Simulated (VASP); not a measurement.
# Mg2Si (Fm-3m) in VASP: a series of runs, part 2 of 2

VASP 6.6.1. Earlier steps stand in the parts before.

### Step 4. Electric field gradients, PBE (21.53 Å³/atom)

This run uses another cell than the first one, of 21.53 Å³/atom.

The input, INCAR:

```
ALGO = Normal
EDIFF = 1E-8
ENCUT = 520
GGA = PE
GGA_COMPAT = False
ISIF = 2
ISMEAR = -1
LASPH = True
LCHARG = False
LEFG = True
LREAL = False
LWAVE = False
NBANDS = 11
NELM = 120
PREC = Accurate
SIGMA = 0.05
```

The input, KPOINTS:

```
k-points
0
Gamma
  9 9 9
```

The input, POSCAR:

```
Mg2Si
1.0
    0.0000000000      3.1843143014      3.1843143014
    3.1843143014      0.0000000000      3.1843143014
    3.1843143014      3.1843143014      0.0000000000
Mg Si
2 1
Direct
    0.2500000000      0.2500000000      0.2500000000
    0.7500000000      0.7500000000      0.7500000000
    0.0000000000      0.0000000000      0.0000000000
```

Potentials or basis: VASP PAW PBE potentials, release 64 (Mg, Si).

Started as:

```sh
> cat potpaw_PBE.64/Mg/POTCAR potpaw_PBE.64/Si/POTCAR > POTCAR
> mpirun -np 1 vasp_std > vasp.out
```

OUTCAR:

```text
EDIFF = 1E-8
   ENCUT = 520
   GGA = PE
   ISIF = 2
   ISMEAR = -1
   LASPH = True
   LREAL = False
   NELM = 120
   PREC = Accurate

 ion  position               nearest neighbor table
   1  0.250  0.250  0.250-   3 2.76   3 2.76   3 2.76   3 2.76   2 3.18   2 3.18   2 3.18   2 3.18
                             2 3.18   2 3.18
   2  0.750  0.750  0.750-   3 2.76   3 2.76   3 2.76   3 2.76   1 3.18   1 3.18   1 3.18   1 3.18
                             1 3.18   1 3.18
   3  0.000  0.000  0.000-   2 2.76   2 2.76   2 2.76   1 2.76   2 2.76   1 2.76   1 2.76   1 2.76

  LATTYP: Found a face centered cubic cell.
 ALAT       =     6.3686286028

  Lattice vectors:

 A1 = (   0.0000000000,   3.1843143014,   3.1843143014)
 A2 = (   3.1843143014,   0.0000000000,   3.1843143014)
 A3 = (   3.1843143014,   3.1843143014,   0.0000000000)

Analysis of symmetry for initial positions (statically):
=====================================================================
 Subroutine PRICEL returns:
 Original cell was already a primitive cell.

 Routine SETGRP: Setting up the symmetry group for a
 face centered cubic supercell.

 Subroutine GETGRP returns: Found 48 space group operations
 (whereof 48 operations were pure point group operations)
 out of a pool of 48 trial point group operations.

The static configuration has the point symmetry O_h .

Analysis of symmetry for dynamics (positions and initial velocities):
=====================================================================
 Subroutine PRICEL returns:
 Original cell was already a primitive cell.

 Routine SETGRP: Setting up the symmetry group for a
 face centered cubic supercell.

 Subroutine GETGRP returns: Found 48 space group operations
 (whereof 48 operations were pure point group operations)
 out of a pool of 48 trial point group operations.

The dynamic configuration has the point symmetry O_h .

 Subroutine INISYM returns: Found 48 space group operations
 (whereof 48 operations are pure point group operations),
 and found     1 'primitive' translations

----------------------------------------------------------------------------------------

                                     Primitive cell

  volume of cell :      64.5770

  direct lattice vectors                    reciprocal lattice vectors
     0.000000000  3.184314301  3.184314301    -0.157019676  0.157019676  0.157019676
     3.184314301  0.000000000  3.184314301     0.157019676 -0.157019676  0.157019676
     3.184314301  3.184314301  0.000000000     0.157019676  0.157019676 -0.157019676

  length of vectors
     4.503300472  4.503300472  4.503300472     0.271966057  0.271966057  0.271966057

  position of ions in fractional coordinates (direct lattice)
     0.250000000  0.250000000  0.250000000
     0.750000000  0.750000000  0.750000000
     0.000000000  0.000000000  0.000000000

  ion indices of the primitive-cell ions
   primitive index   ion index
                 1           1
                 2           2
                 3           3

----------------------------------------------------------------------------------------

 KPOINTS: k-points

Automatic generation of k-mesh.
[... 91 lines left out ...]
   GGA     = PE    functional components
   LHFCALC =     F    Hartree Fock is set to
   AEXX    =    0.0000 exact exchange contribution
   IVDW    =     0    specifies the selected vdW correction
   LEPSILON=     F    determine dielectric tensor
   LRPA    =     F    only Hartree local field effects (RPA)
 non-spin polarized calculation
  energy-cutoff  :      520.00
  volume of cell :       64.58
 maximum number of plane-waves:      1807
 NGX is ok and might be reduce to    36

 number of electron       8.0000000 magnetization

 Free energy of the ion-electron system (eV)
  ---------------------------------------------------
  ext. energy  EPLUGINS =         0.00000000
  ---------------------------------------------------
  free energy    TOTEN  =        -8.91610950 eV

  energy without entropy =       -8.91559430  energy(sigma->0) =       -8.91585190

 E-fermi :   3.6831     XC(G=0):  -8.7607

 val. band max:        3.5429300163   @ k =   0.0000   0.0000   0.0000
 cond. band min:       3.8405385166   @ k =   0.4444   0.4444   0.0000
 fundamental gap:      0.2976085003
 Fermi energy:         3.6831097128

 k-point     1 :       0.0000    0.0000    0.0000
  band No.  band energies     occupation
      1      -5.5313      2.00000
      2       3.5429      1.88574
      3       3.5429      1.88574
      4       3.5429      1.88574
      5       5.3701      0.00000
      6       6.1014      0.00000
      7       6.1014      0.00000
      8       6.1014      0.00000
      9       9.1801      0.00000
     10       9.1801      0.00000
     11       9.9445      0.00000
[... 309 lines left out ...]
 k-point    24 :       0.4444    0.4444    0.0000
  band No.  band energies     occupation
      1      -3.6890      2.00000
      2      -0.7072      2.00000
      3       1.6471      2.00000
      4       1.6471      2.00000
      5       3.8405      0.08229
      6       3.9847      0.00479
      7      10.8398      0.00000
      8      10.8398      0.00000
      9      11.9321      0.00000
     10      12.0147      0.00000
     11      12.5195      0.00000

 [... further k-points ...]

------------------------ aborting loop because EDIFF is reached ----------------------------------------

  FORCE on cell =-STRESS in cart. coord.  units (eV):
  Direction    XX          YY          ZZ          XY          YZ          ZX
  --------------------------------------------------------------------------------------
  -------------------------------------------------------------------------------------
  Total       -0.0928686     -0.0928686     -0.0928686     -0.0000000      0.0000000      0.0000000
  in kB       -2.3041025     -2.3041025     -2.3041025     -0.0000000      0.0000000      0.0000000
  external PRESSURE =      -2.3041025 kB  Pullay stress =       0.0000000 kB

 VOLUME and BASIS-vectors are now :
 -----------------------------------------------------------------------------
  energy-cutoff  :      520.00
  volume of cell :       64.58
      direct lattice vectors                 reciprocal lattice vectors
     0.000000000  3.184314301  3.184314301    -0.157019676  0.157019676  0.157019676
     3.184314301  0.000000000  3.184314301     0.157019676 -0.157019676  0.157019676
     3.184314301  3.184314301  0.000000000     0.157019676  0.157019676 -0.157019676

 POSITION                                       TOTAL-FORCE (eV/Angst)
 -----------------------------------------------------------------------------------
      1.59216      1.59216      1.59216        -0.000000     -0.000000      0.000000
      4.77647      4.77647      4.77647         0.000000      0.000000     -0.000000
      0.00000      0.00000      0.00000         0.000000      0.000000      0.000000
 -----------------------------------------------------------------------------------
    total drift:                               -0.000000     -0.000000     -0.000000

  FREE ENERGIE OF THE ION-ELECTRON SYSTEM (eV)
  ---------------------------------------------------
  free  energy   TOTEN  =        -8.9161094963 eV

  energy  without entropy=       -8.9155942999  energy(sigma->0) =       -8.91585190

 Electric field gradients (V/A^2)
---------------------------------------------------------------------
 ion       V_xx      V_yy      V_zz      V_xy      V_xz      V_yz
---------------------------------------------------------------------
   1       0.000     0.000    -0.000     0.000     0.000     0.000
   2      -0.000     0.000    -0.000     0.000     0.000     0.000
   3      -0.000    -0.000     0.000     0.000     0.000     0.000
---------------------------------------------------------------------

 Electric field gradients after diagonalization (V/A^2)
 (convention: |V_zz| > |V_xx| > |V_yy|)
----------------------------------------------------------------------
 ion       V_xx      V_yy      V_zz     asymmetry (V_yy - V_xx)/ V_zz
----------------------------------------------------------------------
   1      -0.000    -0.000     0.000       0.000
   2      -0.000    -0.000     0.000       0.000
   3      -0.000    -0.000     0.000       0.000
----------------------------------------------------------------------

           NMR quadrupolar parameters

 Cq : quadrupolar parameter    Cq=e*Q*V_zz/h
 eta: asymmetry parameters     (V_yy - V_xx)/ V_zz
 Q  : nuclear electric quadrupole moment in mb (millibarn)
----------------------------------------------------------------------
 ion       Cq(MHz)       eta       Q (mb)
----------------------------------------------------------------------
   1       0.000       0.000       1.000
   2       0.000       0.000       1.000
   3       0.000       0.000       1.000
----------------------------------------------------------------------
```

Run time: 21 s. Hardware: 1 thread of Intel Xeon Platinum 8375C at 2.90GHz (Ice Lake), shared host; peak memory 0.21 GiB.

Results:

```yaml
Free_energy: -8.9161 eV
Pressure: -0.2 GPa
Band_gap_on_the_k_mesh: 0.30 eV (least direct gap 1.83 eV)
Largest_electric_field_gradient_by_atom: under 0.05 V/Å² on every atom
```

Levels at points of the mesh, in eV from the valence-band top:
```tsv
k point	band 1	band 2	band 3	band 4	band 5	band 6	band 7	band 8
(0.00, 0.00, 0.00)	-9.07	0.00	0.00	0.00	1.83	2.56	2.56	2.56
```

Caveat: semilocal functionals underestimate gaps, and a narrow one can read as zero; an odd mesh through Γ misses points on the zone boundary, where band edges can lie.

### Step 5. Electric field gradients, PBE (21.53 Å³/atom)

This run uses another cell than the first one, of 21.53 Å³/atom.

The input, INCAR:

```
SYSTEM = Mg2Si
ALGO = Normal
EDIFF = 1E-8
ENCUT = 520
GGA = PE
GGA_COMPAT = .FALSE.
ISIF = 2
ISMEAR = -1
LASPH = .TRUE.
LCHARG = .FALSE.
LEFG = .TRUE.
LREAL = .FALSE.
LWAVE = .FALSE.
NBANDS = 11
NELM = 120
PREC = Accurate
SIGMA = 0.05
```

The input, KPOINTS:

```
k-points
0
G
  9 9 9
  0 0 0
```

POSCAR is that of step 4.

Potentials or basis: VASP PAW PBE potentials, release 64 (Mg, Si).

Started as:

```sh
> cat potpaw_PBE.64/Mg/POTCAR potpaw_PBE.64/Si/POTCAR > POTCAR
> mpirun -np 1 vasp_std > vasp.out
```

OUTCAR:

```text
SYSTEM = Mg2Si
   EDIFF = 1E-8
   ENCUT = 520
   GGA = PE
   ISIF = 2
   ISMEAR = -1
   LASPH = .TRUE.
   LREAL = .FALSE.
   NELM = 120
   PREC = Accurate

 ion  position               nearest neighbor table
   1  0.250  0.250  0.250-   3 2.76   3 2.76   3 2.76   3 2.76   2 3.18   2 3.18   2 3.18   2 3.18
                             2 3.18   2 3.18
   2  0.750  0.750  0.750-   3 2.76   3 2.76   3 2.76   3 2.76   1 3.18   1 3.18   1 3.18   1 3.18
                             1 3.18   1 3.18
   3  0.000  0.000  0.000-   2 2.76   2 2.76   2 2.76   1 2.76   2 2.76   1 2.76   1 2.76   1 2.76

  LATTYP: Found a face centered cubic cell.
 ALAT       =     6.3686286028

[... 561 lines left out ...]
---------------------------------------------------------------------
 ion       V_xx      V_yy      V_zz      V_xy      V_xz      V_yz
---------------------------------------------------------------------
   1       0.000     0.000    -0.000     0.000     0.000     0.000
   2      -0.000     0.000    -0.000     0.000     0.000     0.000
   3      -0.000    -0.000     0.000     0.000     0.000     0.000
---------------------------------------------------------------------

 Electric field gradients after diagonalization (V/A^2)
 (convention: |V_zz| > |V_xx| > |V_yy|)
----------------------------------------------------------------------
 ion       V_xx      V_yy      V_zz     asymmetry (V_yy - V_xx)/ V_zz
----------------------------------------------------------------------
   1      -0.000    -0.000     0.000       0.000
   2      -0.000    -0.000     0.000       0.000
   3      -0.000    -0.000     0.000       0.000
----------------------------------------------------------------------

           NMR quadrupolar parameters

 Cq : quadrupolar parameter    Cq=e*Q*V_zz/h
 eta: asymmetry parameters     (V_yy - V_xx)/ V_zz
 Q  : nuclear electric quadrupole moment in mb (millibarn)
----------------------------------------------------------------------
 ion       Cq(MHz)       eta       Q (mb)
----------------------------------------------------------------------
   1       0.000       0.000       1.000
   2       0.000       0.000       1.000
   3       0.000       0.000       1.000
----------------------------------------------------------------------
```

stdout:

```text
POSCAR found type information on POSCAR MgSi
 POSCAR found :  2 types and       3 ions
 scaLAPACK will be used
 LDA part: xc-table for (Slater+PW92), standard interpolation
 POSCAR, INCAR and KPOINTS ok, starting setup
 FFT: planning ... GRIDC
 FFT: planning ... GRID_SOFT
 FFT: planning ... GRID
 WAVECAR not read
 entering main loop
ion   1

ion   2

ion   3
```

Wall time 22 s (1 thread of Intel Xeon Platinum 8375C at 2.90GHz (Ice Lake), shared host); peak memory 0.21 GiB.

What came out:

```
Free energy                             : -8.9161 eV
Pressure                                : -0.2 GPa
Band gap on the k mesh                  : 0.30 eV (least direct gap 1.83 eV)
Largest electric field gradient by atom : under 0.05 V/Å² on every atom
```

Levels at points of the mesh, in eV from the valence-band top:
| k point | band 1 | band 2 | band 3 | band 4 | band 5 | band 6 | band 7 | band 8 |
| --- | --- | --- | --- | --- | --- | --- | --- | --- |
| (0.00, 0.00, 0.00) | -9.07 | 0.00 | 0.00 | 0.00 | 1.83 | 2.56 | 2.56 | 2.56 |

Caveat: semilocal functionals underestimate gaps, and a narrow one can read as zero; an odd mesh through Γ misses points on the zone boundary, where band edges can lie.
